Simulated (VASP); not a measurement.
# As3Se (Cm) in VASP: a series of runs

Runs on As3Se. Level: PBE. Tasks: single point.

Everything below comes from runs of VASP 6.6.1. Logs are shortened: lines on timing, memory, paths and dates and some standing lists are left out, and cuts for length are marked.

**1. The cell of the first run**

The structure is monoclinic, space group Cm (No. 8). The conventional cell has a = 11.353 Å, b = 3.662 Å, c = 4.414 Å, α = 90.00°, β = 90.58°, γ = 90.00°. As (site symmetry m) has 5 As at 2.52 to 3.26 Å within 3.3 Å. Within 3.3 Å of As (site symmetry m) lie 1 As at 2.52 Å and 4 Se at 2.69 to 3.06 Å. Within 3.3 Å of As (site symmetry m) lie 4 As at 2.52 to 3.26 Å and 1 Se at 2.59 Å. Se (site symmetry m) has 5 As at 2.59 to 3.06 Å within 3.4 Å.

**2. Single point, PBE**

Contents of INCAR:

```
SYSTEM = As3Se
  PREC = Accurate
  ENCUT = 500
  EDIFF = 1E-6
  ISMEAR = 0
  SIGMA = 0.1
  LREAL = .False.
  LASPH = .True.
  NELM = 120
  ALGO = Normal
  ISIF = 2
  LWAVE = .False.
  LCHARG = .False.
  GGA = PE
  NBANDS = 18
  GGA_COMPAT = .False.
```

Contents of KPOINTS:

```
regular mesh
0
Gamma
  6 6 4
  0 0 0
```

Contents of POSCAR:

```
As3Se
1.0
    5.6766171581     -1.8307642329      0.0000000000
    5.6766171581      1.8307642329      0.0000000000
   -0.0442922493      0.0000000000      4.4133060032
As Se
3 1
Direct
    0.3933636348      0.3933636348      0.5400475855
    0.6144468172      0.6144468172      0.4877610537
    0.8839231673      0.8839231673      0.9302413632
    0.1082663806      0.1082663806      0.0419499977
```

Potentials or basis: VASP PAW PBE potentials, release 64 (As, Se).

Started as:

```sh
$ cat potpaw_PBE.64/As/POTCAR potpaw_PBE.64/Se/POTCAR > POTCAR
$ mpirun -np 1 vasp_std > vasp.out
```

OUTCAR:

```text
SYSTEM = As3Se
   PREC = Accurate
   ENCUT = 500
   EDIFF = 1E-6
   ISMEAR = 0
   LREAL = .False.
   LASPH = .True.
   NELM = 120
   ISIF = 2
   GGA = PE

 ion  position               nearest neighbor table
   1  0.393  0.393  0.540-   3 2.52   3 2.52   2 2.52
   2  0.614  0.614  0.488-   1 2.52   4 2.69   4 2.69
   3  0.884  0.884  0.930-   1 2.52   1 2.52   4 2.59
   4  0.108  0.108  0.042-   3 2.59   2 2.69   2 2.69

  LATTYP: Found a base centered monoclinic cell.
 ALAT       =    11.3532343162
 B/A-ratio  =     0.3225097240
 C/A-ratio  =     0.3887463374
 COS(beta)  =    -0.0100355649

  Lattice vectors:

 A1 = (   5.6766171581,  -1.8307642329,   0.0000000000)
 A2 = (   5.6766171581,   1.8307642329,   0.0000000000)
 A3 = (  -0.0442922493,   0.0000000000,   4.4133060032)

Analysis of symmetry for initial positions (statically):
=====================================================================
 Subroutine PRICEL returns:
 Original cell was already a primitive cell.

 Routine SETGRP: Setting up the symmetry group for a
 base centered monoclinic supercell.

 Subroutine GETGRP returns: Found  2 space group operations
 (whereof  2 operations were pure point group operations)
 out of a pool of  4 trial point group operations.

The static configuration has the point symmetry C_1h.

Analysis of symmetry for dynamics (positions and initial velocities):
=====================================================================
 Subroutine PRICEL returns:
 Original cell was already a primitive cell.

 Routine SETGRP: Setting up the symmetry group for a
 base centered monoclinic supercell.

 Subroutine GETGRP returns: Found  2 space group operations
 (whereof  2 operations were pure point group operations)
 out of a pool of  4 trial point group operations.

The dynamic configuration has the point symmetry C_1h.

 Subroutine INISYM returns: Found  2 space group operations
 (whereof  2 operations are pure point group operations),
 and found     1 'primitive' translations

----------------------------------------------------------------------------------------

                                     Primitive cell

  volume of cell :      91.7310

  direct lattice vectors                    reciprocal lattice vectors
     5.676617158 -1.830764233  0.000000000     0.088080627 -0.273109989  0.000883983
     5.676617158  1.830764233  0.000000000     0.088080627  0.273109989  0.000883983
[... 84 lines left out ...]
   LNONCOLLINEAR =      F non collinear calculations
   LSORBIT =      F    spin-orbit coupling
   LASPH  =      T    aspherical Exc in radial PAW
   ENCUT  =  500.0 eV  36.75 Ry    6.06 a.u.  10.87 10.87  8.05*2*pi/ulx,y,z
   NELM   =    120;   NELMIN=  2; NELMDL= -5     # of ELM steps
   EDIFF  = 0.1E-05   stopping-criterion for ELM
   LREAL  =      F    real-space projection
[... 7 lines left out ...]
   TEBEG  =    0.0;   TEEND  =   0.0 temperature during run
   PSTRESS=    0.0 pullay stress
   NELECT =      21.0000    total number of electrons
   NUPDOWN=      -1.0000    fix difference up-down
   EMIN   =  10.00;   EMAX   =-10.00  energy-range for DOS
   EFERMI =   0.00;   METHOD = LEGACY
   ISMEAR =     0;   SIGMA  =   0.10  broadening in eV -4-tet -1-fermi 0-gaus
   EFERMI_NEDOS =   21; number of points for ismear=-14 and -15
   IALGO  =     38    algorithm
   IMIX   =      4    mixing-type and parameters
     AMIX     =   0.40;   BMIX     =  1.00
     AMIX_MAG =   1.60;   BMIX_MAG =  1.00
  volume/ion in A,a.u.               =      22.93       154.76
  Fermi-wavevector in a.u.,A,eV,Ry     =   1.001481  1.892524 13.646148  1.002964
  Thomas-Fermi vector in A             =   2.133906
   LORBIT       =      0    0 simple, 1 ext, 2 COOP (PROOUT), +10 PAW based schemes
   GGA     = PE    functional components
   LHFCALC =     F    Hartree Fock is set to
   AEXX    =    0.0000 exact exchange contribution
   IVDW    =     0    specifies the selected vdW correction
   LEPSILON=     F    determine dielectric tensor
   LRPA    =     F    only Hartree local field effects (RPA)
 non-spin polarized calculation
 Gauss-broadening in eV      SIGMA  =   0.10
  energy-cutoff  :      500.00
  volume of cell :       91.73
 maximum number of plane-waves:      2348
 NGX is ok and might be reduce to    48

 number of electron      21.0000000 magnetization

 Free energy of the ion-electron system (eV)
  ---------------------------------------------------
  ext. energy  EPLUGINS =         0.00000000
  ---------------------------------------------------
  free energy    TOTEN  =       -17.16640583 eV

  energy without entropy =      -17.15591788  energy(sigma->0) =      -17.16116186

 E-fermi :   4.8084     XC(G=0):  -9.7459

 val. band max:        4.7661855949   @ k =   0.3333   0.0000   0.2500
 cond. band min:       4.8138612982   @ k =  -0.1667   0.0000   0.2500
 fundamental gap:      0.0476757032
 Fermi energy:         4.8083583335

 k-point     1 :       0.0000    0.0000    0.0000
  band No.  band energies     occupation
      1     -10.5392      2.00000
      2      -7.9924      2.00000
      3      -5.3151      2.00000
      4      -2.3261      2.00000
      5      -1.5367      2.00000
      6      -0.3389      2.00000
[... 481 lines left out ...]
      5      -0.9863      2.00000
      6      -0.3323      2.00000
[... 10 lines left out ...]
     17      10.4202      0.00000
     18      12.1163      0.00000

 [... further k-points ...]

------------------------ aborting loop because EDIFF is reached ----------------------------------------

  FORCE on cell =-STRESS in cart. coord.  units (eV):
  Direction    XX          YY          ZZ          XY          YZ          ZX
  --------------------------------------------------------------------------------------
  -------------------------------------------------------------------------------------
  Total       -0.3072166      0.1605812      0.3453384      0.0000000      0.0000000     -0.0931052
  in kB       -5.3658582      2.8047185      6.0316957      0.0000000      0.0000000     -1.6261797
  external PRESSURE =       1.1568520 kB  Pullay stress =       0.0000000 kB

 VOLUME and BASIS-vectors are now :
 -----------------------------------------------------------------------------
  energy-cutoff  :      500.00
  volume of cell :       91.73
      direct lattice vectors                 reciprocal lattice vectors
     5.676617158 -1.830764233  0.000000000     0.088080627 -0.273109989  0.000883983
     5.676617158  1.830764233  0.000000000     0.088080627  0.273109989  0.000883983
    -0.044292249  0.000000000  4.413306003     0.000000000  0.000000000  0.226587506

 POSITION                                       TOTAL-FORCE (eV/Angst)
 -----------------------------------------------------------------------------------
      4.44203      0.00000      2.38340         0.039326      0.000000     -0.124552
      6.95435      0.00000      2.15264        -0.027834      0.000000      0.000981
      9.99418      0.00000      4.10544         0.071443      0.000000      0.125892
      1.22732      0.00000      0.18514        -0.082935      0.000000     -0.002320
 -----------------------------------------------------------------------------------
    total drift:                               -0.000079      0.000000      0.000057

  FREE ENERGIE OF THE ION-ELECTRON SYSTEM (eV)
  ---------------------------------------------------
  free  energy   TOTEN  =       -17.1664058323 eV

  energy  without entropy=      -17.1559178833  energy(sigma->0) =      -17.16116186
```

It took 2.6 min on 1 thread of Intel Xeon (Emerald Rapids), shared host; peak memory 0.28 GiB.

What came out:

* Free energy: -17.1664 eV
* Pressure: 0.1 GPa
* Largest force: 0.145 eV/Å
* Band gap on the k mesh: zero (an odd number of electrons rules out a gap without spin polarisation)

Forces on the atoms (eV/Å):
```
As   0.039  0.000 -0.125
As  -0.028  0.000  0.001
As   0.071  0.000  0.126
Se  -0.083  0.000 -0.002
```

Caveat: an odd number of electrons without spin polarisation forces a metal; a magnetic or distorted state may lie lower.

**3. Single point, PBE**

Contents of INCAR:

```
SYSTEM = As3Se
  ALGO = Normal
  EDIFF = 1E-6
  ENCUT = 500
  GGA = PE
  GGA_COMPAT = .FALSE.
  ISIF = 2
  ISMEAR = 0
  LASPH = .TRUE.
  LCHARG = .FALSE.
  LREAL = .FALSE.
  LWAVE = .FALSE.
  NBANDS = 18
  NELM = 120
  PREC = Accurate
  SIGMA = 0.2
```

Contents of KPOINTS:

```
k-points
0
G
  6 6 4
  0 0 0
```

Contents of POSCAR:

```
As3Se
1.0
    5.6765481824     -1.8307642329      0.0279837878
    5.6765481824      1.8307642329      0.0279837878
    0.0225356167      0.0000000000      4.4134707235
As Se
3 1
Direct
    0.3933636348      0.3933636348      0.4599524145
    0.6144468172      0.6144468172      0.5122389463
    0.8839231673      0.8839231673      0.0697586368
    0.1082663806      0.1082663806      0.9580500023
```

Potentials or basis: VASP PAW PBE potentials, release 64 (As, Se).

Started as:

```sh
$ cat potpaw_PBE.64/As/POTCAR potpaw_PBE.64/Se/POTCAR > POTCAR
$ mpirun -np 1 vasp_std > vasp.out
```

Run time: 70 s. Hardware: 1 thread of Intel Xeon (Emerald Rapids), shared host; peak memory 0.28 GiB.

Results (log left out):

- Free energy: -17.1808 eV
- Pressure: 0.1 GPa
- Largest force: 0.104 eV/Å
- Band gap on the k mesh: zero (an odd number of electrons rules out a gap without spin polarisation)

Forces on the atoms (eV/Å):
```
As   0.019  0.000  0.100
As  -0.016  0.000 -0.011
As   0.033  0.000 -0.099
Se  -0.037  0.000  0.010
```

Stress tensor (GPa, compression positive):
```
-0.27  0.00  0.19
 0.00  0.46  0.00
 0.19  0.00  0.21
```

Levels at points of the mesh, in eV from the Fermi level:
| k point | band 7 | band 8 | band 9 | band 10 | band 11 | band 12 | band 13 | band 14 |
| --- | --- | --- | --- | --- | --- | --- | --- | --- |
| (0.00, 0.00, 0.00) | -3.29 | -2.91 | -2.21 | -1.68 | 1.54 | 2.19 | 2.44 | 2.63 |
| (0.50, 0.00, 0.00) | -3.27 | -2.95 | -2.76 | -2.52 | -0.85 | -0.57 | 0.59 | 0.75 |
| (0.50, 0.50, 0.00) | -3.61 | -2.80 | -1.68 | -1.42 | -0.70 | 2.04 | 2.26 | 2.44 |
| (0.00, 0.00, 0.50) | -2.21 | -1.93 | -1.53 | -0.94 | 0.34 | 0.41 | 0.65 | 1.84 |
| (0.50, 0.00, 0.50) | -5.00 | -4.82 | -2.90 | -2.34 | 0.92 | 1.90 | 3.30 | 3.71 |
| (0.50, 0.50, 0.50) | -2.23 | -2.00 | -1.79 | -1.40 | 0.09 | 0.75 | 0.83 | 0.89 |

Caveat: an odd number of electrons without spin polarisation forces a metal; a magnetic or distorted state may lie lower.

The gap in the log of VASP goes by the Fermi energy; the results here count the filled bands.